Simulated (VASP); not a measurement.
Write the native input for VASP 6.6.1 that does the following.

| Item | Value |
| --- | --- |
| Task | single point |
| Functional | PBE |
| Potentials or basis | VASP PAW PBE potentials, release 64 (Ho, As) |
| Cutoff | 690 eV |
| k mesh | 6 × 6 × 4 |
| Occupations | gaussian, width 0.1 eV |
| Spin | no spin polarisation |
| Dipole correction | no |
| Second try | not_converged |
| Further INCAR settings | ALGO = All; EDIFF = 1e-06; NBANDS = 30 |

The structure of Ho2As lies in POSCAR:

```
Ho2As
1.0
    4.4612278600      0.0000000000      0.0000000000
   -2.2306139300      3.8635366500      0.0000000000
    0.0000000000      0.0000000000      4.2001107800
Ho As
2 1
Direct
    0.3333333300      0.6666666700      0.5000000000
    0.6666666700      0.3333333300      0.5000000000
    0.0000000000      0.0000000000      0.0000000000
```

The cell was generated, and may not be a known phase.

One way to write it, as run:

INCAR

```
SYSTEM = Ho2As
ALGO     = All            ! electronic algorithm
EDIFF    = 1E-6           ! SCF threshold, eV
ENCUT    = 690            ! plane-wave cutoff, eV
GGA      = PE             ! functional
GGA_COMPAT= .FALSE.      
ISEARCH  = 1            
ISIF     = 2              ! what is computed and relaxed
ISMEAR   = 0              ! smearing method
KPAR     = 4            
LASPH    = .TRUE.         ! aspherical terms in the spheres
LCHARG   = .FALSE.        ! write CHGCAR
LMAXMIX  = 6              ! l up to which the mixer works
LREAL    = .FALSE.        ! projectors in reciprocal space
LWAVE    = .FALSE.        ! write WAVECAR
NBANDS   = 30             ! bands
NELM     = 300            ! most SCF steps
PREC     = Accurate       ! precision mode
SIGMA    = 0.1            ! smearing width, eV
```

KPOINTS

```
k-points
0
G
  6 6 4
  0 0 0
```

Potentials or basis: VASP PAW PBE potentials, release 64 (Ho, As).

Launch:

```bash
$ cat potpaw_PBE.64/Ho/POTCAR potpaw_PBE.64/As/POTCAR > POTCAR
$ mpirun -np 4 vasp_std > vasp.out
```

It gave:

- Pressure: -4.1 GPa
- Band gap on the k mesh: zero (an odd number of electrons rules out a gap without spin polarisation)

Caveat: the k points lie up to 0.37 Å⁻¹ apart, too coarse for converged energies and pressures of a metal; spin-orbit coupling is left out, which moves the levels of the heavy elements; semilocal functionals describe open f shells poorly, which spoils levels, moments and volumes.

Wall time 110 s on 4 MPI ranks on Intel(R) Xeon(R) 6975P-C (Granite Rapids), on a shared host, peak memory 0.31 GiB a rank.
